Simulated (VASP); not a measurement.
# ZnO (P6_3mc) in VASP: single point with PBE

Aim: the single point of ZnO with PBE.

Program: VASP 6.6.1. These are calculated values, not measurements. Logs are shortened: lines on timing, memory, paths and dates and some standing lists are left out, and cuts for length are marked.

**1. The cell of the first run**

Symmetry: P6_3mc, No. 186, hexagonal system. Conventional cell: a = 3.280 Å, b = 3.280 Å, c = 5.294 Å, α = 90.00°, β = 90.00°, γ = 120.00°. Zn (site symmetry 3m) has 4 O at 2.00 to 2.01 Å within 2.6 Å. Within 2.6 Å of O (site symmetry 3m) lie 4 Zn at 2.00 to 2.01 Å.

**2. Single point, PBE**

Input file INCAR:

```
  PREC = Accurate
  ENCUT = 600
  EDIFF = 1E-6
  ISMEAR = 0
  SIGMA = 0.01
  LREAL = Auto
  LASPH = T
  NELM = 120
  ALGO = Normal
  ISIF = 2
  LWAVE = F
  LCHARG = F
  GGA = PE
  NBANDS = 166
  GGA_COMPAT = F
```

Input file KPOINTS:

```
Automatic mesh
0
Gamma
  1 1 1
```

Input file POSCAR:

```
ZnO
1.0
    6.5598299833      0.0000000000      0.0000000000
   -3.2799149917      5.6809794101      0.0000000000
    0.0000000000      0.0000000000     10.5880969590
Zn O
16 16
Direct
    0.3333333334      0.1666666666      0.2503066027
    0.1666666666      0.3333333334      0.0003066027
    0.3333333334      0.1666666666      0.7503066027
    0.1666666666      0.3333333334      0.5003066027
    0.3333333334      0.6666666666      0.2503066027
    0.1666666666      0.8333333333      0.0003066027
    0.3333333334      0.6666666666      0.7503066027
    0.1666666666      0.8333333333      0.5003066027
    0.8333333333      0.1666666666      0.2503066027
    0.6666666666      0.3333333334      0.0003066027
    0.8333333333      0.1666666666      0.7503066027
    0.6666666666      0.3333333334      0.5003066027
    0.8333333333      0.6666666666      0.2503066027
    0.6666666666      0.8333333333      0.0003066027
    0.8333333333      0.6666666666      0.7503066027
    0.6666666666      0.8333333333      0.5003066027
    0.3333333334      0.1666666666      0.4398483973
    0.1666666666      0.3333333334      0.1898483973
    0.3333333334      0.1666666666      0.9398483973
    0.1666666666      0.3333333334      0.6898483973
    0.3333333334      0.6666666666      0.4398483973
    0.1666666666      0.8333333333      0.1898483973
    0.3333333334      0.6666666666      0.9398483973
    0.1666666666      0.8333333333      0.6898483973
    0.8333333333      0.1666666666      0.4398483973
    0.6666666666      0.3333333334      0.1898483973
    0.8333333333      0.1666666666      0.9398483973
    0.6666666666      0.3333333334      0.6898483973
    0.8333333333      0.6666666666      0.4398483973
    0.6666666666      0.8333333333      0.1898483973
    0.8333333333      0.6666666666      0.9398483973
    0.6666666666      0.8333333333      0.6898483973
```

Potentials or basis: VASP PAW PBE potentials, release 64 (Zn, O).

Started as:

```
$ cat potpaw_PBE.64/Zn/POTCAR potpaw_PBE.64/O/POTCAR > POTCAR
$ mpirun -np 1 vasp_gam > vasp.out
```

OUTCAR:

```text
PREC = Accurate
   ENCUT = 600
   EDIFF = 1E-6
   ISMEAR = 0
   LREAL = Auto
   LASPH = T
   NELM = 120
   ISIF = 2
   GGA = PE

 ion  position               nearest neighbor table
   1  0.333  0.167  0.250-  26 2.00  22 2.00  18 2.00  17 2.01
   2  0.167  0.333  0.000-  23 2.00  27 2.00  19 2.00  18 2.01
   3  0.333  0.167  0.750-  28 2.00  24 2.00  20 2.00  19 2.01
   4  0.167  0.333  0.500-  21 2.00  25 2.00  17 2.00  20 2.01
   5  0.333  0.667  0.250-  30 2.00  18 2.00  22 2.00  21 2.01
   6  0.167  0.833  0.000-  31 2.00  19 2.00  23 2.00  22 2.01
[... 24 lines left out ...]
  31  0.833  0.667  0.940-  10 2.00   6 2.00  14 2.00  15 2.01
  32  0.667  0.833  0.690-   7 2.00  11 2.00  15 2.00  16 2.01

  LATTYP: Found a hexagonal cell.
 ALAT       =     6.5598299833
 C/A-ratio  =     1.6140810030

  Lattice vectors:

 A1 = (   6.5598299833,   0.0000000000,   0.0000000000)
 A2 = (  -3.2799149917,   5.6809794101,   0.0000000000)
 A3 = (   0.0000000000,   0.0000000000,  10.5880969590)

Analysis of symmetry for initial positions (statically):
=====================================================================
 Subroutine PRICEL returns following result:

  LATTYP: Found a hexagonal cell.
 ALAT       =     3.2799149916
 C/A-ratio  =     1.6140810030

  Lattice vectors:

 A1 = (   3.2799149916,   0.0000000000,   0.0000000000)
 A2 = (  -1.6399574962,   2.8404897056,   0.0000000000)
 A3 = (   0.0000000000,   0.0000000000,   5.2940484795)

   8 primitive cells build up your supercell.

 Routine SETGRP: Setting up the symmetry group for a
 hexagonal supercell.

 Subroutine GETGRP returns: Found 12 space group operations
 (whereof  6 operations were pure point group operations)
 out of a pool of 24 trial point group operations.

The static configuration has the point symmetry C_3v.
 The point group associated with its full space group is C_6v.

Analysis of symmetry for dynamics (positions and initial velocities):
=====================================================================
 Subroutine PRICEL returns following result:

  LATTYP: Found a hexagonal cell.
 ALAT       =     3.2799149916
 C/A-ratio  =     1.6140810030

  Lattice vectors:

 A1 = (   3.2799149916,   0.0000000000,   0.0000000000)
 A2 = (  -1.6399574962,   2.8404897056,   0.0000000000)
 A3 = (   0.0000000000,   0.0000000000,   5.2940484795)

   8 primitive cells build up your supercell.

 Routine SETGRP: Setting up the symmetry group for a
 hexagonal supercell.

 Subroutine GETGRP returns: Found 12 space group operations
 (whereof  6 operations were pure point group operations)
 out of a pool of 24 trial point group operations.

The dynamic configuration has the point symmetry C_3v.
 The point group associated with its full space group is C_6v.

 Subroutine INISYM returns: Found 12 space group operations
 (whereof  6 operations are pure point group operations),
 and found     8 'primitive' translations

----------------------------------------------------------------------------------------

                                     Primitive cell

  volume of cell :      49.3223

  direct lattice vectors                    reciprocal lattice vectors
     3.279914992  0.000000000  0.000000000     0.304885951  0.176025986  0.000000000
    -1.639957496  2.840489706  0.000000000     0.000000000  0.352051971  0.000000000
     0.000000000  0.000000000  5.294048479     0.000000000  0.000000000  0.188891357

  length of vectors
     3.279914992  3.279914992  5.294048479     0.352051971  0.352051971  0.188891357

  position of ions in fractional coordinates (direct lattice)
     0.666666667  0.333333333  0.500613205
     0.333333333  0.666666667  0.000613205
     0.666666667  0.333333333  0.879696795
     0.333333333  0.666666667  0.379696795

  ion indices of the primitive-cell ions
   primitive index   ion index
                 1           1
                 2           2
                 3          17
                 4          18

----------------------------------------------------------------------------------------

 KPOINTS: Automatic mesh

Automatic generation of k-mesh.
 Grid dimensions read from file:
 generate k-points for:    1    1    1

 Generating k-lattice:

  Cartesian coordinates                     Fractional coordinates (reciprocal lattice)
     0.152442975  0.088012993  0.000000000     1.000000000  0.000000000  0.000000000
     0.000000000  0.176025986  0.000000000     0.000000000  1.000000000  0.000000000
     0.000000000  0.000000000  0.094445678     0.000000000  0.000000000  1.000000000

  Length of vectors
     0.176025986  0.176025986  0.094445678

  Shift w.r.t. Gamma in fractional coordinates (k-lattice)
     0.000000000  0.000000000  0.000000000

 Subroutine IBZKPT returns following result:
 ===========================================

 Found      1 irreducible k-points:

 Following reciprocal coordinates:
            Coordinates               Weight
  0.000000  0.000000  0.000000      1.000000
   k-points           NKPTS =      1   k-points in BZ     NKDIM =      1   number of bands    NBANDS=    166
   number of dos      NEDOS =    301   number of ions     NIONS =     32
   total plane-waves  NPLWV = 262440
   dimension x,y,z NGX =    54 NGY =   54 NGZ =   90
   dimension x,y,z NGXF=   108 NGYF=  108 NGZF=  180
   ions per type =              16  16
   NGX,Y,Z   is equivalent  to a cutoff of  13.69, 13.69, 14.13 a.u.
   NGXF,Y,Z  is equivalent  to a cutoff of  27.37, 27.37, 28.26 a.u.
 SYSTEM =  unknown system
   PREC   = accura    normal or accurate (medium, high low for compatibility)
   ISTART =      0    job   : 0-new  1-cont  2-samecut
   ICHARG =      2    charge: 1-file 2-atom 10-const
   ISPIN  =      1    spin polarized calculation?
   LNONCOLLINEAR =      F non collinear calculations
   LSORBIT =      F    spin-orbit coupling
   LASPH  =      T    aspherical Exc in radial PAW
   ENCUT  =  600.0 eV  44.10 Ry    6.64 a.u.  13.10 13.10 21.15*2*pi/ulx,y,z
   NELM   =    120;   NELMIN=  2; NELMDL= -5     # of ELM steps
   EDIFF  = 0.1E-05   stopping-criterion for ELM
   LREAL  =      T    real-space projection
   EDIFFG = 0.1E-04   stopping-criterion for IOM
   NSW    =      0    number of steps for IOM
   IBRION =     -1    ionic relax: 0-MD 1-quasi-New 2-CG
   NFREE  =      0    steps in history (QN), initial steepest desc. (CG)
   ISIF   =      2    stress and relaxation
   ISYM   =      2    0-nonsym 1-usesym 2-fastsym
   POTIM  = 0.5000    time-step for ionic-motion
   TEBEG  =    0.0;   TEEND  =   0.0 temperature during run
   PSTRESS=    0.0 pullay stress
   NELECT =     288.0000    total number of electrons
   NUPDOWN=      -1.0000    fix difference up-down
   EMIN   =  10.00;   EMAX   =-10.00  energy-range for DOS
   EFERMI =   0.00;   METHOD = LEGACY
   ISMEAR =     0;   SIGMA  =   0.01  broadening in eV -4-tet -1-fermi 0-gaus
   EFERMI_NEDOS =   21; number of points for ismear=-14 and -15
   IALGO  =     38    algorithm
   IMIX   =      4    mixing-type and parameters
     AMIX     =   0.40;   BMIX     =  1.00
     AMIX_MAG =   1.60;   BMIX_MAG =  1.00
  volume/ion in A,a.u.               =      12.33        83.21
  Fermi-wavevector in a.u.,A,eV,Ry     =   1.473990  2.785436 29.560635  2.172645
  Thomas-Fermi vector in A             =   2.588816
   LORBIT       =      0    0 simple, 1 ext, 2 COOP (PROOUT), +10 PAW based schemes
   GGA     = PE    functional components
   LHFCALC =     F    Hartree Fock is set to
   AEXX    =    0.0000 exact exchange contribution
   IVDW    =     0    specifies the selected vdW correction
   LEPSILON=     F    determine dielectric tensor
   LRPA    =     F    only Hartree local field effects (RPA)
 non-spin polarized calculation
 Gauss-broadening in eV      SIGMA  =   0.01
  energy-cutoff  :      600.00
  volume of cell :      394.58
 maximum number of plane-waves:      6565
 NGX is ok and might be reduce to    54

 number of electron     288.0000234 magnetization

 Free energy of the ion-electron system (eV)
  ---------------------------------------------------
  ext. energy  EPLUGINS =         0.00000000
  ---------------------------------------------------
  free energy    TOTEN  =      -136.77869759 eV

  energy without entropy =     -136.77869759  energy(sigma->0) =     -136.77869759

 E-fermi :   1.1653     XC(G=0): -10.6659

 val. band max:        1.0962690423   @ k =   0.0000   0.0000   0.0000
 cond. band min:       1.7110731911   @ k =   0.0000   0.0000   0.0000
 fundamental gap:      0.6148041488
 Fermi energy:         1.1652816401

 k-point     1 :       0.0000    0.0000    0.0000
  band No.  band energies     occupation
      1     -16.6932      2.00000
      2     -16.3599      2.00000
      3     -16.3599      2.00000
      4     -16.0402      2.00000
      5     -16.0402      2.00000
      6     -16.0402      2.00000
[... 148 lines left out ...]
    155       6.6114      0.00000
    156       6.6114      0.00000
 [bands above 156 left out]

------------------------ aborting loop because EDIFF is reached ----------------------------------------

  FORCE on cell =-STRESS in cart. coord.  units (eV):
  Direction    XX          YY          ZZ          XY          YZ          ZX
  --------------------------------------------------------------------------------------
  -------------------------------------------------------------------------------------
  Total        9.7927403      9.7927403     -4.9486308     -0.0000000      0.0000000      0.0000000
  in kB       39.7631802     39.7631802    -20.0937930     -0.0000000      0.0000000      0.0000000
  external PRESSURE =      19.8108558 kB  Pullay stress =       0.0000000 kB

 VOLUME and BASIS-vectors are now :
 -----------------------------------------------------------------------------
  energy-cutoff  :      600.00
  volume of cell :      394.58
      direct lattice vectors                 reciprocal lattice vectors
     6.559829983  0.000000000  0.000000000     0.152442975  0.088012993  0.000000000
    -3.279914992  5.680979410  0.000000000     0.000000000  0.176025986  0.000000000
     0.000000000  0.000000000 10.588096959     0.000000000  0.000000000  0.094445678

 POSITION                                       TOTAL-FORCE (eV/Angst)
 -----------------------------------------------------------------------------------
      1.63996      0.94683      2.65027         0.000000     -0.000000      0.133162
     -0.00000      1.89366      0.00325        -0.000000      0.000000      0.133162
      1.63996      0.94683      7.94432        -0.000000      0.000000      0.133162
     -0.00000      1.89366      5.29729         0.000000      0.000000      0.133162
      0.00000      3.78732      2.65027         0.000000     -0.000000      0.133162
     -1.63996      4.73415      0.00325        -0.000000      0.000000      0.133162
[... 24 lines left out ...]
      3.27991      3.78732      9.95121        -0.000000      0.000000     -0.133162
      1.63996      4.73415      7.30418         0.000000     -0.000000     -0.133162
 -----------------------------------------------------------------------------------
    total drift:                                0.000001      0.000004     -0.034899

  FREE ENERGIE OF THE ION-ELECTRON SYSTEM (eV)
  ---------------------------------------------------
  free  energy   TOTEN  =      -136.7786975929 eV

  energy  without entropy=     -136.7786975929  energy(sigma->0) =     -136.77869759
```

Run time: 5.6 min. Hardware: 1 thread of Intel Xeon 8481C, shared host; peak memory 0.54 GiB.

What came out:

```
Free energy            : -136.7787 eV
Pressure               : 2.0 GPa
Largest force          : 0.133 eV/Å
Band gap on the k mesh : 0.61 eV
```

Forces on the atoms (eV/Å):
```
Zn   0.000  0.000  0.133
Zn   0.000  0.000  0.133
Zn   0.000  0.000  0.133
Zn   0.000  0.000  0.133
Zn   0.000  0.000  0.133
Zn   0.000  0.000  0.133
Zn   0.000  0.000  0.133
Zn   0.000  0.000  0.133
Zn   0.000  0.000  0.133
Zn   0.000  0.000  0.133
Zn   0.000  0.000  0.133
Zn   0.000  0.000  0.133
Zn   0.000  0.000  0.133
Zn   0.000  0.000  0.133
Zn   0.000  0.000  0.133
Zn   0.000  0.000  0.133
O    0.000  0.000 -0.133
O    0.000  0.000 -0.133
O    0.000  0.000 -0.133
O    0.000  0.000 -0.133
O    0.000  0.000 -0.133
O    0.000  0.000 -0.133
O    0.000  0.000 -0.133
O    0.000  0.000 -0.133
O    0.000  0.000 -0.133
O    0.000  0.000 -0.133
O    0.000  0.000 -0.133
O    0.000  0.000 -0.133
O    0.000  0.000 -0.133
O    0.000  0.000 -0.133
O    0.000  0.000 -0.133
O    0.000  0.000 -0.133
```

Levels at points of the mesh, in eV from the valence-band top:
```
           k point  band 141  band 142  band 143  band 144  band 145  band 146  band 147  band 148
(0.00, 0.00, 0.00)     -0.38     -0.11      0.00      0.00      0.61      3.28      3.28      4.95
```

Caveat: the k points lie up to 1.11 Å⁻¹ apart, too coarse for converged energies, forces and pressures; semilocal functionals underestimate gaps, and a narrow one can read as zero. A k mesh can miss the band edges.
